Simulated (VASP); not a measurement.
Runs of VASP 6.6.1 on Fe. The structure is that of space group P6_3/mmc (No. 194), or close to it. The cells are those of the table. This isn't the form of Fe at room conditions, which is bcc.

```tsv
task	cell	k mesh	gap on the mesh (eV)	pressure (GPa)
relaxation of cell and atoms	relaxed from a = 2.554, b = 2.554, c = 4.170 Å, angles 90.0, 90.0, 120.0°, 2 atoms	14 × 14 × 8	none	0.0
single point	a = 2.441, b = 2.441, c = 3.860 Å, angles 90.0, 90.0, 120.0°, 2 atoms	16 × 16 × 9	none	11.5
single point	a = 2.474, b = 2.474, c = 3.913 Å, angles 90.0, 90.0, 120.0°, 2 atoms	14 × 14 × 8	none	-0.6
single point	a = 2.569, b = 2.569, c = 4.063 Å, angles 90.0, 90.0, 120.0°, 2 atoms	16 × 16 × 9	none	(b)
single point	a = 2.406, b = 2.406, c = 3.805 Å, angles 90.0, 90.0, 120.0°, 2 atoms	16 × 16 × 9	none	(a)
single point	a = 2.538, b = 2.538, c = 4.014 Å, angles 90.0, 90.0, 120.0°, 2 atoms	16 × 16 × 9	none	-17.9
```

Alike in all rows: level revPBE; potentials or basis VASP PAW PBE potentials, release 64 (Fe); no spin polarisation; cutoff (eV) 600; smearing fermi-dirac 0.1 eV.

**Question.** Fill in the values left out.

**Answer.** (a) 26.6; (b) -23.9.

Caveats: the PAW data sets were made with another functional, which shifts forces and pressure a little; the run has no spin polarisation; the cell stands under pressure (at least some runs); the cell stands under tension (at least some runs).

A gap of «none» marks levels without a gap at the run's occupations.

Wall times with 2 atoms in the input: revPBE single point (5 runs), 22 to 27 s each; revPBE cell relaxation, 1.9 min. They ran on one MPI rank of Intel Xeon Platinum 8559C (Emerald Rapids). Launch command: `mpirun -np 1 vasp_std > vasp.out`. This isn't a like-for-like benchmark. The hosts were shared, so the times are rough.
